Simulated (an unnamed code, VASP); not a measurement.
**One calculation of CdS, two programs**

```
Cd S
1.0
     4.16462    0.00000    0.00000
    -2.08231    3.46312    0.00000
     0.00000    0.00000    6.76598
Cd S
2 2
Direct
  0.33446 0.66892 0.00159
  0.66554 0.33108 0.50159
  0.32543 0.65085 0.37341
  0.67457 0.34915 0.87341
```

Change from the starting cell: uniaxial_y strain -4.0%.

Alike in both runs: task single point; functional r2SCAN; k mesh 12 × 12 × 4; no spin polarisation.

```csv
,VASP,unnamed code
version,VASP 6.6.1,unnamed code
potentials or method,"VASP PAW PBE potentials, release 64 (Cd, S)","plane waves, PAW"
plane-wave cutoff (eV),520,500
occupations,"gaussian, width 0.01 eV",fixed
valence electrons in the cell,36,52
```

VASP gave:

- gap on the k mesh at the Fermi level (eV): 1.61
- pressure (GPa): 2.9
- traceless stress, the component that is largest in VASP (GPa): 0.82

Q: Which values does the unnamed code return?

A: gap on the k mesh at the Fermi level (eV): 1.62; pressure (GPa): 2.6; traceless stress, the component that is largest in VASP (GPa): 0.82.

VASP's potentials were made for PBE, not for r2SCAN. VASP's potentials hold 36 valence electrons a cell and the unnamed code's 52, so a difference there can come from the potentials and not from the codes.

Cost of the runs:

- unnamed code: 39 s of wall time on 4 threads of an Intel Xeon at 2.5 GHz (Skylake/Cascade Lake), started by `dft run input.yaml --threads 4 --pin off --max-ram 4608MiB --backend cpu --events-out ev --progress --plain --runs-dir out`.

Each run was timed once on a host shared with other jobs, which can slow it. A run may also have computed things that aren't shown. The unnamed code was a development build.
